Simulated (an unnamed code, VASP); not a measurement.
One calculation of BP, two programs

POSCAR

```
BP
1.0
   -0.0113450000      2.2690000000      2.2690000000
    2.2576550000      0.0000000000      2.2576550000
    2.2690000000      2.2690000000     -0.0113450000
B P
1 1
Direct
    0.0000000000      0.0000000000      0.0000000000
    0.7500000000      0.7500000000      0.7500000000
```

File INCAR.step1:

```
PREC = Accurate
ENCUT = 520
ISMEAR = 0
SIGMA = 0.05
LREAL = False
LASPH = True
NELM = 100
NBANDS = 11
GGA = PE
ALGO = Normal
EDIFF = 1E-4
LWAVE = True
LCHARG = False
```

Contents of INCAR.step2:

```
PREC = Accurate
ENCUT = 520
EDIFF = 1E-7
ISMEAR = 0
SIGMA = 0.05
LREAL = False
LASPH = True
NELM = 100
ALGO = Normal
ISIF = 2
LWAVE = False
LCHARG = False
METAGGA = R2SCAN
LMIXTAU = True
NBANDS = 11
ISTART = 1
```

File KPOINTS:

```
regular mesh
0
Gamma
  10 10 10
```

Input for the unnamed code:

```yaml
crystal:
  lattice:
    - [-0.011345, 2.269, 2.269]
    - [2.257655, 0.0, 2.257655]
    - [2.269, 2.269, -0.011345]
  atoms:
    - { symbol: B, position: [0.0, 0.0, 0.0] }
    - { symbol: P, position: [0.75, 0.75, 0.75] }
basis:
  ecutwfc: 500
kpoints:
  mp_grid: { grid: [10, 10, 10] }
hamiltonian:
  xc: r2scan
scf:
  occupations: { method: gaussian, width: 0.05 }
output:
  forces: true
  stress: true
  eigenvalues: true
```

Change from the starting cell: strain -0.0100 x Voigt [0, 0, 0, 0, 1, 0], atoms carried along.

Alike in both runs: task single point; functional r2SCAN; k mesh 10 × 10 × 10; occupations gaussian, width 0.05 eV; no spin polarisation.

|  | VASP | unnamed code |
| --- | --- | --- |
| version | VASP 6.6.1 | unnamed code |
| potentials or method | VASP PAW PBE potentials, release 64 (B, P), cutoff 520 eV | scalar-relativistic, plane waves, PAW |
| valence electrons in the cell | 8 | 8 |

The unnamed code gave:

* gap on the k mesh at the Fermi level (eV): 1.40
* least direct gap on the mesh (eV): 3.48
* pressure (GPa): -0.1
* traceless stress, the component that is largest in VASP (GPa): 2.14
* rms of the force components (eV/Å): 0.040

Task: Which values does VASP return?

Result: gap on the k mesh at the Fermi level (eV): 1.43; least direct gap on the mesh (eV): 3.52; pressure (GPa): -0.6; traceless stress, the component that is largest in VASP (GPa): 2.14; rms of the force components (eV/Å): 0.039.

VASP's potentials were made for PBE, not for r2SCAN. Atom by atom the forces differ by 0.001 eV/Å (rms over components). With one functional, cell and mesh, what is left measures potentials, basis and numerics.

How long it took:

|  | unnamed code | VASP |
| --- | --- | --- |
| wall time | 14 s | not given |
| run on | 1 thread | 1 core |
| processor | Intel Xeon at 2.5 GHz (Skylake/Cascade Lake) | Intel Xeon Platinum 8175M (Skylake/Cascade Lake) |
| launch command | `dft run input.yaml --threads 1 --pin off --max-ram 2560MiB --backend cpu --events-out ev --progress --plain --runs-dir out` | `mpirun -np 1 vasp_std > vasp.out` |

Each time is that of a single run on a shared host, so it is rough. A time includes anything else that the run computed. The unnamed code was a development build. These times show the scale of the cost.
